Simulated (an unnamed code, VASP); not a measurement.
# Two plane-wave programs on Ca2Ge3N

```
CELL_PARAMETERS angstrom
4.13759 0.00000 0.00000
-2.06880 3.58326 0.00000
0.00000 0.00000 8.21996
ATOMIC_POSITIONS crystal
Ca 0.00000 0.00000 0.24507
Ca 0.00000 0.00000 0.75493
Ge 0.33333 0.66667 0.50000
Ge 0.66667 0.33333 0.00000
Ge 0.66667 0.33333 0.50000
N 0.33333 0.66667 0.00000
```

Change from the starting cell: species swapped into the Eu2Ge3Au type (P-6m2, No. 187).

Alike in both runs: task relaxation of cell and atoms; functional PBE; k mesh 6 × 6 × 2; occupations gaussian, width 0.1 eV; no spin polarisation.

|  | VASP | unnamed code |
| --- | --- | --- |
| version | VASP 6.6.1 | unnamed code |
| potentials or method | VASP PAW PBE potentials, release 64 (Ca_sv, Ge_d, N) | scalar-relativistic, plane waves, PAW |
| plane-wave cutoff (eV) | 600 | 420 |
| valence electrons in the cell | 67 | 67 |

VASP gave:

| Property | Result |
| --- | --- |
| gap on the k mesh at the Fermi level, each at its own relaxed structure (eV) | none |
| relaxed volume (Å³/atom) | 20.63 |
| relaxed length of the cell vector where the two differ most in proportion (Å) | 8.339 |

**Question.** What did the unnamed code give for the same quantities?

**Answer.** gap on the k mesh at the Fermi level, each at its own relaxed structure (eV): none; relaxed volume (Å³/atom): 20.60; relaxed length of the cell vector where the two differ most in proportion (Å): 8.353.

A gap of «none» marks a metal or a gap that the smearing closes.

The k mesh is coarse, so the values compare programs but aren't converged.

How long it took:

|  | VASP | unnamed code |
| --- | --- | --- |
| wall time | not given | 28 s |
| run on | 1 core | 1 thread |
| processor | AMD EPYC 7R13 (Zen 3) | Intel Xeon Platinum 8259CL (Skylake/Cascade Lake) |
| launch command | `mpirun -np 1 vasp_std > vasp.out` | `dft run input.yaml --threads 1 --pin off --max-ram 2560MiB --backend cpu --events-out ev --progress --plain --runs-dir out` |

Each time is that of a single run on a shared host, so it is rough. The unnamed code's time covers its whole relaxation, of 4 steps. The unnamed code was a development build. These times show the scale of the cost.
